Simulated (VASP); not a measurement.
A run of VASP 6.6.1 is set up as follows.

INCAR

```
SYSTEM = W
PREC     = Accurate       ! precision mode
ENCUT    = 520            ! plane-wave cutoff, eV
EDIFF    = 1E-6           ! SCF threshold, eV
ISMEAR   = -1             ! smearing method
SIGMA    = 0.1            ! smearing width, eV
LREAL    = .FALSE.        ! projectors in reciprocal space
LASPH    = .TRUE.         ! aspherical terms in the spheres
NELM     = 100            ! most SCF steps
ALGO     = Normal         ! electronic algorithm
ISIF     = 2              ! what is computed and relaxed
LWAVE    = .FALSE.        ! write WAVECAR
LCHARG   = .FALSE.        ! write CHGCAR
LDIPOL   = .TRUE.       
IDIPOL   = 3            
DIPOL    = 0.5 0.5 0.500
GGA      = PE             ! functional
IBRION   = 2              ! ionic algorithm
NSW      = 60             ! ionic steps
EDIFFG   = -0.01          ! ionic threshold
KPAR     = 2
```

Contents of KPOINTS:

```
Automatic mesh
0
G
  13 13 1
  0 0 0
```

Contents of POSCAR:

```
W
1.0
    2.7570193921      0.0000000000      0.0000000000
   -0.9190064640      2.5993428107      0.0000000000
    0.0000000000      0.0000000000     20.5022000000
W
3
Direct
    0.0000000000      0.0000000000      0.3902021780
    0.5000000000      0.5000000000      0.5000000000
    0.0000000000      0.0000000000      0.6097978220
```

Potentials or basis: VASP PAW PBE potentials, release 64 (W_sv).

Run with:

```bash
$ cat potpaw_PBE.64/W_sv/POTCAR > POTCAR
$ mpirun -np 2 vasp_std > vasp.out
```

(1) Estimate the band gap on the k mesh.

(2) Estimate the energy gained by relaxing.

## Answers

(1) zero (bands 21 and 22 overlap by 1.77 eV).

(2) 13.4 meV/atom.

Caveat: spin-orbit coupling is left out, which moves the levels of the heavy elements.

Cost: the PBE relaxation behind this (3 atoms in its input) needed 2.2 min (wall time) on 2 MPI ranks of Intel Xeon 6975P-C (Granite Rapids). The host was shared with other jobs, which can slow a run.
